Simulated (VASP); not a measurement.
# PbSe (P6_3/mmc) in VASP: relaxation of cell and atoms with PBE

Aim: the relaxation of cell and atoms of PbSe with PBE.

Program: VASP 6.6.1. These are calculated values, not measurements. Logs are shortened: lines on timing, memory, paths and dates and some standing lists are left out, and cuts for length are marked.

### 1 The cell of the first run

It takes space group P6_3/mmc (No. 194, hexagonal). The conventional cell has a = 4.270 Å, b = 4.270 Å, c = 7.646 Å, α = 90.00°, β = 90.00°, γ = 120.00°. Pb (site symmetry -6m2) has 6 Se at 3.12 Å within 4.1 Å. Within 4.1 Å of Se (site symmetry -3m) lie 6 Pb at 3.12 Å and 2 Se at 3.82 Å.

The cell was generated, and may not be a known phase.

### 2 Relaxation of cell and atoms, PBE

INCAR

```
ALGO     = Normal         # electronic algorithm
EDIFF    = 1E-7           # SCF threshold, eV
EDIFFG   = -0.01          # ionic threshold
ENCUT    = 600            # plane-wave cutoff, eV
GGA      = PE             # functional
IBRION   = 2              # ionic algorithm
ISIF     = 3              # what is computed and relaxed
ISMEAR   = 0              # smearing method
LASPH    = T              # aspherical terms in the spheres
LCHARG   = F              # write CHGCAR
LREAL    = F              # projectors in reciprocal space
LWAVE    = F              # write WAVECAR
NELM     = 80             # most SCF steps
NSW      = 100            # ionic steps
PREC     = Accurate       # precision mode
SIGMA    = 0.01           # smearing width, eV
```

KPOINTS

```
k-points
0
Gamma
  12 12 6
```

POSCAR

```
PbSe
1.0
    4.2699760000      0.0000000000      0.0000000000
   -2.1349880000      3.6979077000      0.0000000000
    0.0000000000      0.0000000000      7.6462667000
Pb Se
2 2
Direct
    0.6666667000      0.3333333000      0.7500000000
    0.3333333000      0.6666667000      0.2500000000
    0.0000000000      0.0000000000      0.0000000000
    0.0000000000      0.0000000000      0.5000000000
```

Potentials or basis: VASP PAW PBE potentials, release 64 (Pb_d, Se).

Command:

```sh
cat potpaw_PBE.64/Pb_d/POTCAR potpaw_PBE.64/Se/POTCAR > POTCAR
mpirun -np 1 vasp_std > vasp.out
```

OUTCAR:

```text
EDIFF = 1E-7
   EDIFFG = -0.01
   ENCUT = 600
   GGA = PE
   IBRION = 2
   ISIF = 3
   ISMEAR = 0
   LASPH = T
   LREAL = F
   NELM = 80
   NSW = 100
   PREC = Accurate

 ion  position               nearest neighbor table
   1  0.667  0.333  0.750-   3 3.12   4 3.12   3 3.12   4 3.12   3 3.12   4 3.12
   2  0.333  0.667  0.250-   3 3.12   4 3.12   3 3.12   4 3.12   3 3.12   4 3.12
   3  0.000  0.000  0.000-   1 3.12   2 3.12   1 3.12   2 3.12   1 3.12   2 3.12
   4  0.000  0.000  0.500-   1 3.12   2 3.12   1 3.12   2 3.12   1 3.12   2 3.12

  LATTYP: Found a hexagonal cell.
 ALAT       =     4.2699760000
 C/A-ratio  =     1.7907048424

  Lattice vectors:

 A1 = (   4.2699760000,   0.0000000000,   0.0000000000)
 A2 = (  -2.1349880000,   3.6979077000,   0.0000000000)
 A3 = (   0.0000000000,   0.0000000000,   7.6462667000)

Analysis of symmetry for initial positions (statically):
=====================================================================
 Subroutine PRICEL returns:
 Original cell was already a primitive cell.

 Routine SETGRP: Setting up the symmetry group for a
 hexagonal supercell.

 Subroutine GETGRP returns: Found 24 space group operations
 (whereof 12 operations were pure point group operations)
 out of a pool of 24 trial point group operations.

The static configuration has the point symmetry D_3d.
 The point group associated with its full space group is D_6h.

Analysis of symmetry for dynamics (positions and initial velocities):
=====================================================================
 Subroutine PRICEL returns:
 Original cell was already a primitive cell.

 Routine SETGRP: Setting up the symmetry group for a
 hexagonal supercell.

 Subroutine GETGRP returns: Found 24 space group operations
 (whereof 12 operations were pure point group operations)
 out of a pool of 24 trial point group operations.

The dynamic configuration has the point symmetry D_3d.
 The point group associated with its full space group is D_6h.

 Subroutine INISYM returns: Found 24 space group operations
 (whereof 12 operations are pure point group operations),
 and found     1 'primitive' translations

----------------------------------------------------------------------------------------

                                     Primitive cell

  volume of cell :     120.7344

  direct lattice vectors                    reciprocal lattice vectors
     4.269976000  0.000000000  0.000000000     0.234193354  0.135211595  0.000000000
    -2.134988000  3.697907700  0.000000000     0.000000000  0.270423191  0.000000000
     0.000000000  0.000000000  7.646266700     0.000000000  0.000000000  0.130782778

  length of vectors
     4.269976000  4.269976009  7.646266700     0.270423192  0.270423191  0.130782778

  position of ions in fractional coordinates (direct lattice)
     0.666666700  0.333333300  0.750000000
     0.333333300  0.666666700  0.250000000
     0.000000000  0.000000000  0.000000000
     0.000000000  0.000000000  0.500000000

  ion indices of the primitive-cell ions
   primitive index   ion index
                 1           1
                 2           2
                 3           3
                 4           4

----------------------------------------------------------------------------------------

 KPOINTS: k-points

Automatic generation of k-mesh.
 Grid dimensions read from file:
 generate k-points for:   12   12    6

 Generating k-lattice:

  Cartesian coordinates                     Fractional coordinates (reciprocal lattice)
     0.019516113  0.011267633  0.000000000     0.083333333  0.000000000  0.000000000
     0.000000000  0.022535266  0.000000000     0.000000000  0.083333333  0.000000000
     0.000000000  0.000000000  0.021797130     0.000000000  0.000000000  0.166666667

  Length of vectors
     0.022535266  0.022535266  0.021797130

  Shift w.r.t. Gamma in fractional coordinates (k-lattice)
     0.000000000  0.000000000  0.000000000

 Subroutine IBZKPT returns following result:
 ===========================================

 Found     76 irreducible k-points:

 Following reciprocal coordinates:
            Coordinates               Weight
  0.000000  0.000000  0.000000      1.000000
  0.083333  0.000000  0.000000      6.000000
  0.166667  0.000000  0.000000      6.000000
  0.250000 -0.000000  0.000000      6.000000
  0.333333 -0.000000  0.000000      6.000000
  0.416667  0.000000  0.000000      6.000000
[... 16 lines left out ...]
  0.250000 -0.000000  0.166667     12.000000
  0.333333 -0.000000  0.166667     12.000000
 [... further k-points ...]
   k-points           NKPTS =     76   k-points in BZ     NKDIM =     76   number of bands    NBANDS=     24
   number of dos      NEDOS =    301   number of ions     NIONS =      4
   total plane-waves  NPLWV =  82944
   dimension x,y,z NGX =    36 NGY =   36 NGZ =   64
   dimension x,y,z NGXF=    72 NGYF=   72 NGZF=  128
   ions per type =               2   2
   NGX,Y,Z   is equivalent  to a cutoff of  14.02, 14.02, 13.91 a.u.
   NGXF,Y,Z  is equivalent  to a cutoff of  28.03, 28.03, 27.83 a.u.
 SYSTEM =  unknown system
   PREC   = accura    normal or accurate (medium, high low for compatibility)
   ISTART =      0    job   : 0-new  1-cont  2-samecut
   ICHARG =      2    charge: 1-file 2-atom 10-const
   ISPIN  =      1    spin polarized calculation?
   LNONCOLLINEAR =      F non collinear calculations
   LSORBIT =      F    spin-orbit coupling
   LASPH  =      T    aspherical Exc in radial PAW
   ENCUT  =  600.0 eV  44.10 Ry    6.64 a.u.   8.53  8.53 15.27*2*pi/ulx,y,z
   NELM   =     80;   NELMIN=  2; NELMDL= -5     # of ELM steps
   EDIFF  = 0.1E-06   stopping-criterion for ELM
   LREAL  =      F    real-space projection
   EDIFFG = -.1E-01   stopping-criterion for IOM
   NSW    =    100    number of steps for IOM
   IBRION =      2    ionic relax: 0-MD 1-quasi-New 2-CG
   NFREE  =      1    steps in history (QN), initial steepest desc. (CG)
   ISIF   =      3    stress and relaxation
   ISYM   =      2    0-nonsym 1-usesym 2-fastsym
   POTIM  = 0.5000    time-step for ionic-motion
   TEBEG  =    0.0;   TEEND  =   0.0 temperature during run
   PSTRESS=    0.0 pullay stress
   NELECT =      40.0000    total number of electrons
   NUPDOWN=      -1.0000    fix difference up-down
   EMIN   =  10.00;   EMAX   =-10.00  energy-range for DOS
   EFERMI =   0.00;   METHOD = LEGACY
   ISMEAR =     0;   SIGMA  =   0.01  broadening in eV -4-tet -1-fermi 0-gaus
   EFERMI_NEDOS =   21; number of points for ismear=-14 and -15
   IALGO  =     38    algorithm
   IMIX   =      4    mixing-type and parameters
     AMIX     =   0.40;   BMIX     =  1.00
     AMIX_MAG =   1.60;   BMIX_MAG =  1.00
  volume/ion in A,a.u.               =      30.18       203.69
  Fermi-wavevector in a.u.,A,eV,Ry     =   1.132795  2.140671 17.459318  1.283224
  Thomas-Fermi vector in A             =   2.269496
   LORBIT       =      0    0 simple, 1 ext, 2 COOP (PROOUT), +10 PAW based schemes
   GGA     = PE    functional components
   LHFCALC =     F    Hartree Fock is set to
   AEXX    =    0.0000 exact exchange contribution
   IVDW    =     0    specifies the selected vdW correction
   LEPSILON=     F    determine dielectric tensor
   LRPA    =     F    only Hartree local field effects (RPA)
 conjugate gradient relaxation of ions
 non-spin polarized calculation
 Gauss-broadening in eV      SIGMA  =   0.01
  energy-cutoff  :      600.00
  volume of cell :      120.73
 maximum number of plane-waves:      4075
 NGX is ok and might be reduce to    36

 number of electron      40.0000002 magnetization

 Free energy of the ion-electron system (eV)
  ---------------------------------------------------
  ext. energy  EPLUGINS =         0.00000000
  ---------------------------------------------------
  free energy    TOTEN  =       -16.05806037 eV

  energy without entropy =      -16.05806037  energy(sigma->0) =      -16.05806037

 E-fermi :   4.3343     XC(G=0):  -9.2855

 val. band max:        4.2959530220   @ k =   0.0000   0.0000   0.0000
 cond. band min:       4.5039809252   @ k =   0.5000  -0.0000   0.0000
 fundamental gap:      0.2080279031
 Fermi energy:         4.3343414349

 k-point     1 :       0.0000    0.0000    0.0000
  band No.  band energies     occupation
      1     -12.3596      2.00000
      2     -12.3596      2.00000
      3     -12.3541      2.00000
      4     -12.3541      2.00000
      5     -12.3205      2.00000
      6     -12.3132      2.00000
[... 16 lines left out ...]
     23       6.7157      0.00000
     24       8.8835      0.00000

 k-point     2 :       0.0833    0.0000    0.0000
  band No.  band energies     occupation
      1     -12.3611      2.00000
      2     -12.3568      2.00000
      3     -12.3545      2.00000
      4     -12.3514      2.00000
      5     -12.3189      2.00000
      6     -12.3131      2.00000
[... 16 lines left out ...]
     23       7.0152      0.00000
     24       8.3222      0.00000

 k-point     3 :       0.1667    0.0000    0.0000
  band No.  band energies     occupation
      1     -12.3656      2.00000
      2     -12.3561      2.00000
      3     -12.3490      2.00000
      4     -12.3443      2.00000
      5     -12.3249      2.00000
      6     -12.3152      2.00000
[... 16 lines left out ...]
     23       7.1764      0.00000
     24       7.5766      0.00000

 k-point     4 :       0.2500   -0.0000    0.0000
  band No.  band energies     occupation
      1     -12.3721      2.00000
      2     -12.3584      2.00000
      3     -12.3428      2.00000
      4     -12.3384      2.00000
      5     -12.3345      2.00000
      6     -12.3193      2.00000
[... 16 lines left out ...]
     23       7.1308      0.00000
     24       7.8341      0.00000

 k-point     5 :       0.3333   -0.0000    0.0000
  band No.  band energies     occupation
      1     -12.3789      2.00000
      2     -12.3610      2.00000
      3     -12.3606      2.00000
      4     -12.3278      2.00000
      5     -12.3247      2.00000
      6     -12.3230      2.00000
[... 16 lines left out ...]
     23       6.6655      0.00000
     24       8.0797      0.00000

 k-point     6 :       0.4167    0.0000    0.0000
  band No.  band energies     occupation
      1     -12.3839      2.00000
      2     -12.3734      2.00000
      3     -12.3630      2.00000
      4     -12.3255      2.00000
      5     -12.3219      2.00000
      6     -12.3200      2.00000
[... 16 lines left out ...]
     23       6.3509      0.00000
     24       8.3522      0.00000
[... 379 lines left out ...]
 k-point    21 :       0.0833    0.0000    0.1667
  band No.  band energies     occupation
      1     -12.3609      2.00000
      2     -12.3566      2.00000
      3     -12.3552      2.00000
      4     -12.3520      2.00000
      5     -12.3189      2.00000
      6     -12.3128      2.00000
[... 16 lines left out ...]
     23       7.2572      0.00000
     24       7.9845      0.00000

 k-point    22 :       0.1667    0.0000    0.1667
  band No.  band energies     occupation
      1     -12.3653      2.00000
      2     -12.3572      2.00000
      3     -12.3489      2.00000
      4     -12.3448      2.00000
      5     -12.3245      2.00000
      6     -12.3147      2.00000
[... 16 lines left out ...]
     23       7.1465      0.00000
     24       7.8380      0.00000

 k-point    23 :       0.2500   -0.0000    0.1667
  band No.  band energies     occupation
      1     -12.3718      2.00000
      2     -12.3606      2.00000
      3     -12.3404      2.00000
      4     -12.3384      2.00000
      5     -12.3350      2.00000
      6     -12.3179      2.00000
[... 16 lines left out ...]
     23       7.2757      0.00000
     24       7.9201      0.00000

 k-point    24 :       0.3333   -0.0000    0.1667
  band No.  band energies     occupation
      1     -12.3784      2.00000
      2     -12.3665      2.00000
      3     -12.3543      2.00000
      4     -12.3279      2.00000
      5     -12.3251      2.00000
      6     -12.3228      2.00000
[... 16 lines left out ...]
     23       7.0653      0.00000
     24       7.8975      0.00000

 [... further k-points ...]

------------------------ aborting loop because EDIFF is reached ----------------------------------------

  FORCE on cell =-STRESS in cart. coord.  units (eV):
  Direction    XX          YY          ZZ          XY          YZ          ZX
  --------------------------------------------------------------------------------------
  -------------------------------------------------------------------------------------
  Total        0.0197979      0.0197979      0.0161855      0.0000000      0.0000000      0.0000000
  in kB        0.2627230      0.2627230      0.2147856      0.0000000      0.0000000      0.0000000
  external PRESSURE =       0.2467438 kB  Pullay stress =       0.0000000 kB

 VOLUME and BASIS-vectors are now :
 -----------------------------------------------------------------------------
  energy-cutoff  :      600.00
  volume of cell :      120.73
      direct lattice vectors                 reciprocal lattice vectors
     4.269976000  0.000000000  0.000000000     0.234193354  0.135211595  0.000000000
    -2.134988000  3.697907700  0.000000000     0.000000000  0.270423191  0.000000000
     0.000000000  0.000000000  7.646266700     0.000000000  0.000000000  0.130782778

 POSITION                                       TOTAL-FORCE (eV/Angst)
 -----------------------------------------------------------------------------------
      2.13499      1.23264      5.73470         0.000000     -0.000000      0.000000
     -0.00000      2.46527      1.91157        -0.000000      0.000000      0.000000
      0.00000      0.00000      0.00000        -0.000000      0.000000      0.000000
      0.00000      0.00000      3.82313        -0.000000      0.000000      0.000000
 -----------------------------------------------------------------------------------
    total drift:                               -0.000109      0.000039      0.000001

  FREE ENERGIE OF THE ION-ELECTRON SYSTEM (eV)
  ---------------------------------------------------
  free  energy   TOTEN  =       -16.0580603654 eV

  energy  without entropy=      -16.0580603654  energy(sigma->0) =      -16.05806037

 reached required accuracy - stopping structural energy minimisation
```

Run time: 3.9 min. Hardware: 1 thread of Intel Xeon 8259CL, shared host; peak memory 0.44 GiB.

Results:

```
Free energy             : -16.0581 eV
Pressure after relaxing : 0.0 GPa
Band gap on the k mesh  : 0.21 eV (least direct gap 0.26 eV)
```

Final structure:
```
Pb Se
1.0
     4.26998    0.00000    0.00000
    -2.13499    3.69791    0.00000
     0.00000    0.00000    7.64627
Pb Se
2 2
Cartesian
  2.1350 1.2326 5.7347
  0.0000 2.4653 1.9116
  0.0000 0.0000 0.0000
  0.0000 0.0000 3.8231
```

Caveat: spin-orbit coupling is left out, which moves the levels of the heavy elements.
